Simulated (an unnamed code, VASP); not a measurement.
## One calculation of YHg, two programs

Contents of INCAR:

```
PREC = Accurate
ENCUT = 520
EDIFF = 1E-7
ISMEAR = -1
SIGMA = 0.08
LREAL = F
LASPH = T
NELM = 60
ALGO = Normal
ISIF = 2
LWAVE = F
LCHARG = F
GGA = CA
NBANDS = 18
```

The input KPOINTS:

```
Automatic mesh
0
Gamma
  11 11 11
```

File POSCAR:

```
YHg
1.0
    3.6451800000      0.0000000000      0.0000000000
    0.0000000000      3.6451800000      0.0000000000
    0.0000000000      0.0000000000      3.6820000000
Y Hg
1 1
Direct
    0.5000000000      0.5000000000      0.5000000000
    0.0000000000      0.0000000000      0.0000000000
```

Input for the unnamed code:

```yaml
crystal:
  lattice:
    - [3.64518, 0.0, 0.0]
    - [0.0, 3.64518, 0.0]
    - [0.0, 0.0, 3.682]
  atoms:
    - { symbol: "Y", position: [0.5, 0.5, 0.5] }
    - { symbol: Hg, position: [0.0, 0.0, 0.0] }
kpoints:
  mp_grid: { grid: [11, 11, 11] }
  band_path:
    path:
      - [0.0, 0.0, 0.0]
      - [0.0, 0.5, 0.0]
      - [0.5, 0.5, 0.0]
      - [0.0, 0.0, 0.0]
      - [0.0, 0.0, 0.5]
      - [0.0, 0.5, 0.5]
      - [0.5, 0.5, 0.5]
      - [0.0, 0.0, 0.5]
      - [0.0, 0.5, 0.0]
    npoints: 5
scf:
  occupations: { method: fermi_dirac, width: 0.08 }
hamiltonian:
  xc: lda
  pseudopotentials: { kind: all_electron, lapw: { basis_error: 0.00025 } }
output:
  forces: true
  stress: true
  eigenvalues: true
```

Change from the starting cell: equal xx and yy strain of -1 %.

Alike in both runs: task single point; functional LDA; k mesh 11 × 11 × 11; occupations fermi-dirac, width 0.08 eV; no spin polarisation.

|  | VASP | unnamed code |
| --- | --- | --- |
| version | VASP 6.6.1 | unnamed code |
| potentials or method | VASP PAW LDA potentials, release 64 (Y_sv, Hg), cutoff 520 eV | all-electron LAPW, scalar-relativistic |

|  | VASP | unnamed code | unnamed code less VASP |
| --- | --- | --- | --- |
| pressure (GPa) | -1.9 | -2.1 | -0.22 |
| traceless stress, the component that is largest in VASP (GPa) | -0.20 | -0.20 | +0.002 |

LDA's correlation is that of Perdew and Zunger in VASP and of Perdew and Wang (1992) in the unnamed code. The unnamed code ran all-electron here, and VASP with PAW potentials.

Spin-orbit coupling is off throughout.

Cost of the runs:

|  | unnamed code | VASP |
| --- | --- | --- |
| wall time | 64 s | not given |
| run on | 1 thread | 1 core |
| processor | Arm Neoverse V2 | Intel Xeon 6975P-C (Granite Rapids) |
| launch command | `dft run input.yaml --threads 1 --pin off --max-ram 3072MiB --backend cpu --events-out ev --progress --plain --runs-dir out` | `mpirun -np 1 vasp_std > vasp.out` |

Each run was timed once on a shared host, so it is rough. A time includes anything else that the run computed. The unnamed code was a development build. These times show the scale of the cost.
